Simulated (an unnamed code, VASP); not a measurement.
**One calculation of Li2O, two programs**

```
Li O
1.0
     5.09034    0.00000    0.00000
     0.00000    5.09034    0.00000
     0.00000    0.00000    4.23670
Li O
4 2
Cartesian
  1.2726 1.2726 0.0000
  3.8178 3.8178 0.0000
  3.8178 1.2726 0.0000
  1.2726 3.8178 0.0000
  0.0000 2.5452 0.0000
  2.5452 0.0000 0.0000
```

Alike in both runs: functional PBE; k mesh 3 × 3 × 3; occupations gaussian, width 0.15 eV; no spin polarisation.

The unnamed code relaxed the structure, and its values are those at the end. VASP's run is a single point on that final structure, the one shown.

|  | VASP | unnamed code |
| --- | --- | --- |
| version | VASP 6.6.1 | unnamed code |
| potentials or method | VASP PAW PBE potentials, release 64 (Li_sv, O), cutoff 750 eV | scalar-relativistic, plane waves, PAW |
| valence electrons in the cell | 24 | 24 |

```csv
,VASP,unnamed code,unnamed code less VASP
gap on the k mesh at the Fermi level (eV),2.07,2.06,-0.002
least direct gap on the mesh (eV),2.07,2.06,-0.002
pressure (GPa),0.2,0.2,-0.05
```

The functional is the same, so the differences come from potentials, cutoffs and numerics.

The k mesh is coarse, so the values compare programs but aren't converged.

Run times:

|  | unnamed code | VASP |
| --- | --- | --- |
| wall time | 6.7 s | not given |
| run on | 1 thread | 1 core |
| processor | Arm Neoverse V2 | Intel Xeon 8259CL |
| launch command | `dft run input.yaml --threads 1 --pin off --max-ram 2560MiB --backend cpu --events-out ev --progress --plain --runs-dir out` | `mpirun -np 1 vasp_std > vasp.out` |

Each time is that of a single run on a shared host, so it is rough. The unnamed code's time covers its whole relaxation, of 9 steps. The unnamed code was a development build. These times show the scale of the cost.
